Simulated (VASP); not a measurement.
# SiF7 (P-43m) in VASP: relaxation of cell and atoms with PBE

Aim: the relaxation of cell and atoms of SiF7 with PBE.

All numbers are computed with VASP 6.6.1; they aren't measurements. Logs are shortened: lines on timing, memory, paths and dates and some standing lists are left out, and cuts for length are marked.

### 1 The cell of the first run

Symmetry: P-43m, No. 215, cubic system. The conventional cell has a = 5.001 Å, b = 5.001 Å, c = 5.001 Å, α = 90.00°, β = 90.00°, γ = 90.00°. Si (site symmetry -43m) has 4 F at 2.19 Å within 2.9 Å. Within 2.9 Å of F (site symmetry 3m) lie 3 F at 2.16 Å and 1 Si at 2.19 Å. F (site symmetry -42m) has 4 F at 2.16 Å within 2.9 Å.

The cell was generated, and may not be a known phase.

### 2 Relaxation of cell and atoms, PBE

INCAR reads:

```
SYSTEM = SiF7
PREC = Accurate ; ENCUT = 600
EDIFF = 1E-7 ; ISMEAR = 0
SIGMA = 0.2 ; LREAL = .FALSE.
LASPH = .TRUE. ; NELM = 120
ALGO = Normal ; ISIF = 3
LWAVE = .FALSE. ; LCHARG = .FALSE.
GGA = PE ; IBRION = 2
NSW = 36 ; EDIFFG = -0.08
GGA_COMPAT = .FALSE. ; NELMIN = 4
```

KPOINTS reads:

```
regular mesh
0
G
  3 3 3
  0 0 0
```

POSCAR reads:

```
SiF7
1.0
    5.0010925100      0.0000000000      0.0000000000
    0.0000000000      5.0010925100      0.0000000000
    0.0000000000      0.0000000000      5.0010925100
Si F
1 7
Direct
    0.0000000000      0.0000000000      0.0000000000
    0.2526152100      0.2526152100      0.2526152100
    0.0000000000      0.5000000000      0.5000000000
    0.5000000000      0.5000000000      0.0000000000
    0.5000000000      0.0000000000      0.5000000000
    0.7473847900      0.2526152100      0.7473847900
    0.7473847900      0.7473847900      0.2526152100
    0.2526152100      0.7473847900      0.7473847900
```

Potentials or basis: VASP PAW PBE potentials, release 64 (Si, F).

Run with:

```console
> cat potpaw_PBE.64/Si/POTCAR potpaw_PBE.64/F/POTCAR > POTCAR
> mpirun -np 1 vasp_std > vasp.out
```

OUTCAR:

```text
SYSTEM = SiF7
   PREC = Accurate
   ENCUT = 600
   EDIFF = 1E-7
   ISMEAR = 0
   LREAL = .FALSE.
   LASPH = .TRUE.
   NELM = 120
   ISIF = 3
   GGA = PE
   IBRION = 2
   NSW = 36
   EDIFFG = -0.08
   NELMIN = 4

 ion  position               nearest neighbor table
   1  0.000  0.000  0.000-   2 2.19   6 2.19   7 2.19   8 2.19
   2  0.253  0.253  0.253-   1 2.19
   3  0.000  0.500  0.500-
   4  0.500  0.500  0.000-
   5  0.500  0.000  0.500-
   6  0.747  0.253  0.747-   1 2.19
   7  0.747  0.747  0.253-   1 2.19
   8  0.253  0.747  0.747-   1 2.19

  LATTYP: Found a simple cubic cell.
 ALAT       =     5.0010925100

  Lattice vectors:

 A1 = (   5.0010925100,   0.0000000000,   0.0000000000)
 A2 = (   0.0000000000,   5.0010925100,   0.0000000000)
 A3 = (   0.0000000000,   0.0000000000,   5.0010925100)

Analysis of symmetry for initial positions (statically):
=====================================================================
 Subroutine PRICEL returns:
 Original cell was already a primitive cell.

 Routine SETGRP: Setting up the symmetry group for a
 simple cubic supercell.

 Subroutine GETGRP returns: Found 24 space group operations
 (whereof 24 operations were pure point group operations)
 out of a pool of 48 trial point group operations.

The static configuration has the point symmetry T_d .

Analysis of symmetry for dynamics (positions and initial velocities):
=====================================================================
 Subroutine PRICEL returns:
 Original cell was already a primitive cell.

 Routine SETGRP: Setting up the symmetry group for a
 simple cubic supercell.

 Subroutine GETGRP returns: Found 24 space group operations
 (whereof 24 operations were pure point group operations)
 out of a pool of 48 trial point group operations.

The dynamic configuration has the point symmetry T_d .

 Subroutine INISYM returns: Found 24 space group operations
 (whereof 24 operations are pure point group operations),
 and found     1 'primitive' translations

----------------------------------------------------------------------------------------

                                     Primitive cell

  volume of cell :     125.0820

  direct lattice vectors                    reciprocal lattice vectors
     5.001092510  0.000000000  0.000000000     0.199956309  0.000000000  0.000000000
     0.000000000  5.001092510  0.000000000     0.000000000  0.199956309  0.000000000
     0.000000000  0.000000000  5.001092510     0.000000000  0.000000000  0.199956309

  length of vectors
     5.001092510  5.001092510  5.001092510     0.199956309  0.199956309  0.199956309

  position of ions in fractional coordinates (direct lattice)
     0.000000000  0.000000000  0.000000000
     0.252615210  0.252615210  0.252615210
     0.000000000  0.500000000  0.500000000
     0.500000000  0.500000000  0.000000000
     0.500000000  0.000000000  0.500000000
     0.747384790  0.252615210  0.747384790
     0.747384790  0.747384790  0.252615210
     0.252615210  0.747384790  0.747384790

  ion indices of the primitive-cell ions
   primitive index   ion index
                 1           1
                 2           2
                 3           3
                 4           4
                 5           5
                 6           6
                 7           7
                 8           8

----------------------------------------------------------------------------------------

 KPOINTS: regular mesh

Automatic generation of k-mesh.
 Grid dimensions read from file:
 generate k-points for:    3    3    3

 Generating k-lattice:

  Cartesian coordinates                     Fractional coordinates (reciprocal lattice)
     0.066652103  0.000000000  0.000000000     0.333333333  0.000000000  0.000000000
     0.000000000  0.066652103  0.000000000     0.000000000  0.333333333  0.000000000
     0.000000000  0.000000000  0.066652103     0.000000000  0.000000000  0.333333333

  Length of vectors
     0.066652103  0.066652103  0.066652103

  Shift w.r.t. Gamma in fractional coordinates (k-lattice)
     0.000000000  0.000000000  0.000000000

 Subroutine IBZKPT returns following result:
 ===========================================

 Found      4 irreducible k-points:

 Following reciprocal coordinates:
            Coordinates               Weight
  0.000000  0.000000  0.000000      1.000000
  0.333333  0.000000  0.000000      6.000000
  0.333333  0.333333  0.000000     12.000000
  0.333333  0.333333  0.333333      8.000000
   k-points           NKPTS =      4   k-points in BZ     NKDIM =      4   number of bands    NBANDS=     31
   number of dos      NEDOS =    301   number of ions     NIONS =      8
   total plane-waves  NPLWV =  64000
   dimension x,y,z NGX =    40 NGY =   40 NGZ =   40
   dimension x,y,z NGXF=    80 NGYF=   80 NGZF=   80
   ions per type =               1   7
   NGX,Y,Z   is equivalent  to a cutoff of  13.30, 13.30, 13.30 a.u.
   NGXF,Y,Z  is equivalent  to a cutoff of  26.59, 26.59, 26.59 a.u.
 SYSTEM =  SiF7
   PREC   = accura    normal or accurate (medium, high low for compatibility)
   ISTART =      0    job   : 0-new  1-cont  2-samecut
   ICHARG =      2    charge: 1-file 2-atom 10-const
   ISPIN  =      1    spin polarized calculation?
   LNONCOLLINEAR =      F non collinear calculations
   LSORBIT =      F    spin-orbit coupling
   LASPH  =      T    aspherical Exc in radial PAW
   ENCUT  =  600.0 eV  44.10 Ry    6.64 a.u.   9.99  9.99  9.99*2*pi/ulx,y,z
   NELM   =    120;   NELMIN=  4; NELMDL= -5     # of ELM steps
   EDIFF  = 0.1E-06   stopping-criterion for ELM
   LREAL  =      F    real-space projection
   EDIFFG = -.8E-01   stopping-criterion for IOM
   NSW    =     36    number of steps for IOM
   IBRION =      2    ionic relax: 0-MD 1-quasi-New 2-CG
   NFREE  =      1    steps in history (QN), initial steepest desc. (CG)
   ISIF   =      3    stress and relaxation
   ISYM   =      2    0-nonsym 1-usesym 2-fastsym
   POTIM  = 0.5000    time-step for ionic-motion
   TEBEG  =    0.0;   TEEND  =   0.0 temperature during run
   PSTRESS=    0.0 pullay stress
   NELECT =      53.0000    total number of electrons
   NUPDOWN=      -1.0000    fix difference up-down
   EMIN   =  10.00;   EMAX   =-10.00  energy-range for DOS
   EFERMI =   0.00;   METHOD = LEGACY
   ISMEAR =     0;   SIGMA  =   0.20  broadening in eV -4-tet -1-fermi 0-gaus
   EFERMI_NEDOS =   21; number of points for ismear=-14 and -15
   IALGO  =     38    algorithm
   IMIX   =      4    mixing-type and parameters
     AMIX     =   0.40;   BMIX     =  1.00
     AMIX_MAG =   1.60;   BMIX_MAG =  1.00
  volume/ion in A,a.u.               =      15.64       105.51
  Fermi-wavevector in a.u.,A,eV,Ry     =   1.229613  2.323632 20.571315  1.511949
  Thomas-Fermi vector in A             =   2.364494
   LORBIT       =      0    0 simple, 1 ext, 2 COOP (PROOUT), +10 PAW based schemes
   GGA     = PE    functional components
   LHFCALC =     F    Hartree Fock is set to
   AEXX    =    0.0000 exact exchange contribution
   IVDW    =     0    specifies the selected vdW correction
   LEPSILON=     F    determine dielectric tensor
   LRPA    =     F    only Hartree local field effects (RPA)
 conjugate gradient relaxation of ions
 non-spin polarized calculation
 Gauss-broadening in eV      SIGMA  =   0.20
  energy-cutoff  :      600.00
  volume of cell :      125.08
 maximum number of plane-waves:      4197
 NGX is ok and might be reduce to    40

--------------------------------------- Ionic step        1  -------------------------------------------

 number of electron      53.0000028 magnetization

 Free energy of the ion-electron system (eV)
  ---------------------------------------------------
  ext. energy  EPLUGINS =         0.00000000
  ---------------------------------------------------
  free energy    TOTEN  =       -18.82592649 eV

  energy without entropy =      -18.43351388  energy(sigma->0) =      -18.62972019

------------------------ aborting loop because EDIFF is reached ----------------------------------------

  FORCE on cell =-STRESS in cart. coord.  units (eV):
  Direction    XX          YY          ZZ          XY          YZ          ZX
  --------------------------------------------------------------------------------------
  -------------------------------------------------------------------------------------
  Total       -4.5442291     -4.5442291     -4.5442291      0.0000000      0.0000000     -0.0000000
  in kB      -58.2071235    -58.2071235    -58.2071235      0.0000000      0.0000000     -0.0000000
  external PRESSURE =     -58.2071235 kB  Pullay stress =       0.0000000 kB
[... 107 lines left out ...]
  FREE ENERGIE OF THE ION-ELECTRON SYSTEM (eV)
  ---------------------------------------------------
  free  energy   TOTEN  =       -26.4695295494 eV

  energy  without entropy=      -26.0812382396  energy(sigma->0) =      -26.27538389

[... ionic steps 4 to 12 ...]

--------------------------------------- Ionic step       13  -------------------------------------------

 number of electron      52.9999940 magnetization

------------------------ aborting loop because EDIFF is reached ----------------------------------------

  FORCE on cell =-STRESS in cart. coord.  units (eV):
  Direction    XX          YY          ZZ          XY          YZ          ZX
  --------------------------------------------------------------------------------------
  -------------------------------------------------------------------------------------
  Total        0.7921082      0.7921082      0.7921082     -0.0000000     -0.0000000      0.0000000
  in kB        8.5976005      8.5976005      8.5976005     -0.0000000     -0.0000000      0.0000000
  external PRESSURE =       8.5976005 kB  Pullay stress =       0.0000000 kB
[... 69 lines left out ...]
  energy  without entropy=      -28.5013288673  energy(sigma->0) =      -28.77586544

--------------------------------------- Ionic step       15  -------------------------------------------

 number of electron      53.0000008 magnetization

 Free energy of the ion-electron system (eV)
  ---------------------------------------------------
  ext. energy  EPLUGINS =         0.00000000
  ---------------------------------------------------
  free energy    TOTEN  =       -29.06792396 eV

  energy without entropy =      -28.50706199  energy(sigma->0) =      -28.78749297

 E-fermi :  -5.9213     XC(G=0):  -6.8639

 val. band max:       -5.9417474976   @ k =   0.3333   0.3333   0.3333
 cond. band min:      -5.9124651209   @ k =   0.0000   0.0000   0.0000
 fundamental gap:      0.0292823767
 Fermi energy:        -5.9213373780

 k-point     1 :       0.0000    0.0000    0.0000
  band No.  band energies     occupation
      1     -28.0630      2.00000
      2     -27.1623      2.00000
      3     -27.1623      2.00000
      4     -27.1623      2.00000
      5     -24.9514      2.00000
      6     -24.9351      2.00000
[... 23 lines left out ...]
     30       5.4816      0.00000
     31       5.4816      0.00000

 k-point     2 :       0.3333    0.0000    0.0000
  band No.  band energies     occupation
      1     -28.0565      2.00000
      2     -27.1716      2.00000
      3     -27.1622      2.00000
      4     -27.1622      2.00000
      5     -24.9455      2.00000
      6     -24.9377      2.00000
[... 23 lines left out ...]
     30       4.5639      0.00000
     31       5.6183      0.00000

 k-point     3 :       0.3333    0.3333    0.0000
  band No.  band energies     occupation
      1     -28.0519      2.00000
      2     -27.1706      2.00000
      3     -27.1686      2.00000
      4     -27.1638      2.00000
      5     -24.9427      2.00000
      6     -24.9378      2.00000
[... 23 lines left out ...]
     30       4.8244      0.00000
     31       5.0888      0.00000

 k-point     4 :       0.3333    0.3333    0.3333
  band No.  band energies     occupation
      1     -28.0483      2.00000
      2     -27.1706      2.00000
      3     -27.1685      2.00000
      4     -27.1685      2.00000
      5     -24.9412      2.00000
      6     -24.9383      2.00000
[... 58 lines left out ...]
  FREE ENERGIE OF THE ION-ELECTRON SYSTEM (eV)
  ---------------------------------------------------
  free  energy   TOTEN  =       -29.0679239583 eV

  energy  without entropy=      -28.5070619895  energy(sigma->0) =      -28.78749297

 reached required accuracy - stopping structural energy minimisation
```

Run time: 3.5 min. Hardware: 1 thread of Intel Xeon 8481C, shared host; peak memory 0.24 GiB.

What came out:

- Free energy: -29.0679 eV
- Relaxed volume: 19.83 Å³/atom
- Relaxed cell: a = 5.414 Å, b = 5.414 Å, c = 5.414 Å, α = 90.00°, β = 90.00°, γ = 90.00°
- Space group after relaxing (to 0.1 Å): P-43m (No. 215)
- Energy gained by relaxing: 1280.2 meV/atom
- Ionic steps: 15
- Pressure after relaxing: 0.0 GPa
- Largest force after relaxing: 0.013 eV/Å
- Band gap on the k mesh: zero (an odd number of electrons rules out a gap without spin polarisation)

Forces on the atoms (eV/Å):
```
Si   0.000  0.000  0.000
F   -0.008 -0.008 -0.008
F    0.000  0.000  0.000
F    0.000  0.000  0.000
F    0.000  0.000  0.000
F    0.008 -0.008  0.008
F    0.008  0.008 -0.008
F   -0.008  0.008  0.008
```

Step by step:
| step | energy change (eV) | largest force (eV/Å) | pressure (GPa) | volume (Å³) |
| --- | --- | --- | --- | --- |
| 1 | 0.0000 | 3.6480 | -5.82 | 125.08 |
| 2 | -3.7408 | 5.3205 | -7.79 | 115.08 |
| 3 | -7.6436 | 4.6870 | 30.65 | 95.15 |
| 4 | -7.4533 | 4.4511 | -1.94 | 105.45 |
| 5 | -8.6939 | 1.7080 | 8.75 | 100.21 |
| 6 | -8.7287 | 0.6499 | 12.57 | 99.00 |
| 7 | -9.0134 | 4.1348 | 16.95 | 113.34 |
| 8 | -9.1786 | 2.1510 | 14.47 | 107.71 |
| 9 | -9.8640 | 0.3664 | 5.13 | 120.72 |
| 10 | -10.0456 | 0.7267 | 0.51 | 131.10 |
| 11 | -10.0565 | 1.0002 | -0.51 | 134.09 |
| 12 | -10.1361 | 0.6633 | -0.13 | 138.56 |
| 13 | -10.2187 | 0.0768 | 0.86 | 147.61 |
| 14 | -10.2245 | 0.3719 | 1.27 | 151.07 |
| 15 | -10.2420 | 0.0132 | -0.04 | 158.66 |

Final structure:
```
Si F
1.0
     5.41368    0.00000    0.00000
     0.00000    5.41368    0.00000
     0.00000    0.00000    5.41368
Si F
1 7
Direct
  0.00000 0.00000 0.00000
  0.16902 0.16902 0.16902
  0.00000 0.50000 0.50000
  0.50000 0.50000 0.00000
  0.50000 0.00000 0.50000
  0.83098 0.16902 0.83098
  0.83098 0.83098 0.16902
  0.16902 0.83098 0.83098
```

Caveat: the k points lie up to 0.39 Å⁻¹ apart in the final cell, too coarse for converged energies and pressures of a metal; the volume moved by over 15 % at a fixed basis, so the end points are rough; an odd number of electrons without spin polarisation forces a metal; a magnetic or distorted state may lie lower.

The gap in the log of VASP goes by the Fermi energy; the results here count the filled bands.